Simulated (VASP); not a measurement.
Wanted: the native input for a VASP 6.6.1 run.

```yaml
Task: single point
Functional: PBEsol
Potentials_or_basis: VASP PAW PBE potentials, release 64 (Be)
Cutoff: 600 eV
k_mesh: 16 × 16 × 9
Occupations: fermi-dirac, width 0.1 eV
Spin: no spin polarisation
Dipole_correction: no
Further_INCAR_settings: ALGO = Normal; EDIFF = 1e-06; NBANDS = 9
```

The structure of Be lies in POSCAR:

```
Be
1.0
    2.2577918983      0.0000000000      0.0000000000
   -1.1288959492      1.9553051404      0.0000000000
    0.0000000000      0.0000000000      3.5499477698
Be
2
Direct
    0.3333333333      0.6666666667      0.2500000000
    0.6666666667      0.3333333333      0.7500000000
```

These files were run (other wordings do the same):

INCAR

```
SYSTEM = Be
  PREC = Accurate
  ENCUT = 600
  EDIFF = 1E-6
  ISMEAR = -1
  SIGMA = 0.1
  LREAL = .False.
  LASPH = .True.
  NELM = 120
  ALGO = Normal
  ISIF = 2
  LWAVE = .False.
  LCHARG = .False.
  GGA = PS
  NBANDS = 9
  GGA_COMPAT = .False.
```

KPOINTS

```
regular mesh
0
Gamma
  16 16 9
  0 0 0
```

Potentials or basis: VASP PAW PBE potentials, release 64 (Be).

Run with:

```console
$ cat potpaw_PBE.64/Be/POTCAR > POTCAR
$ mpirun -np 1 vasp_std > vasp.out
```

Results of the run:

```yaml
Pressure: 0.4 GPa
Band_gap_on_the_k_mesh: zero (bands 2 and 3 overlap by 1.59 eV)
```

Caveat: the PAW data sets were made with another functional, which shifts forces and pressure a little.

Wall time 17 s on 1 thread of Intel Xeon 8481C, on a shared host, peak memory 0.13 GiB.
